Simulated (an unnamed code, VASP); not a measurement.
## Two plane-wave programs on MgI2

```
Mg I
1.0
     4.08605    0.00000    0.00000
    -2.04302    3.53862    0.00000
     0.00000    0.00000   30.90767
Mg I
1 2
Cartesian
  0.0000 2.3591 9.0000
  2.0430 1.1795 10.8409
  2.0430 1.1795 7.1591
```

Alike in both runs: task single point; functional PBE; k mesh 12 × 12 × 1; non-collinear spin, spin-orbit coupling.

|  | VASP | unnamed code |
| --- | --- | --- |
| version | VASP 6.6.1 | unnamed code |
| potentials or method | VASP PAW PBE potentials, release 64 (Mg, I) | plane waves, PAW |
| plane-wave cutoff (eV) | 520 | 420 |
| occupations | gaussian, width 0.01 eV | fixed |
| valence electrons in the cell | 16 | 44 |

```tsv
	VASP	unnamed code	unnamed code less VASP
rms of the force components (eV/Å)	0.034	0.036	+0.0028
net moment per atom (μB)	0.00	0.00	0.000
```

Atom by atom the forces differ by 0.003 eV/Å (rms over components). VASP's potentials hold 16 valence electrons a cell and the unnamed code's 44, so a difference there can come from the potentials and not from the codes.

Cost of the runs:

- unnamed code: 14 s of wall time on 1 NVIDIA H100 GPU, with 2 threads of an AMD EPYC 7R13 (Zen 3).

Each time is that of a single run on a shared host, so it is rough. A run may also have computed things that aren't shown. The unnamed code was a development build.
